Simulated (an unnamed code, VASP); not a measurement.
## Two plane-wave programs on GaSb

```
CELL_PARAMETERS angstrom
-1.65583 2.63260 2.94633
1.65583 -2.63260 2.94633
1.65583 2.63260 -2.94633
ATOMIC_POSITIONS crystal
Ga 0.00000 0.00000 0.00000
Sb 0.50000 0.50000 0.00000
```

Change from the starting cell: volume 25.687 Å^3 an atom, stretch along a over the lengths across it, relative to the relaxed cell 1.0000.

Alike in both runs: task single point; functional LDA; k mesh 18 × 18 × 18; occupations gaussian, width 0.15 eV; no spin polarisation.

|  | VASP | unnamed code |
| --- | --- | --- |
| version | VASP 6.6.1 | unnamed code |
| potentials or method | VASP PAW LDA potentials, release 64 (Ga_d, Sb) | scalar-relativistic, plane waves, PAW |
| plane-wave cutoff (eV) | 520 | 420 |
| valence electrons in the cell | 18 | 28 |

```tsv
	VASP	unnamed code	unnamed code less VASP
gap on the k mesh at the Fermi level (eV)	none	none	-
pressure (GPa)	-6.9	-6.9	+0.03
traceless stress, the component that is largest in VASP (GPa)	-0.23	-0.23	0.000
```

The unnamed code warns that its potentials were made for another functional, while VASP's fit it. LDA's correlation is that of Perdew and Zunger in VASP and of Perdew and Wang (1992) in the unnamed code. A gap of «none» marks a metal or a gap that the smearing closes. VASP's potentials hold 18 valence electrons a cell and the unnamed code's 28, so a difference there can come from the potentials and not from the codes.

Spin-orbit coupling is off throughout.

How long it took:

- unnamed code: 41 s of wall time on 2 threads of an Arm Neoverse N1, started by `dft run input.yaml --threads 2 --pin off --max-ram 4096MiB --backend cpu --events-out ev --progress --plain --runs-dir out`.

Each run was timed once on a shared host, so it is rough. A run may also have computed things that aren't shown. The unnamed code was a development build.
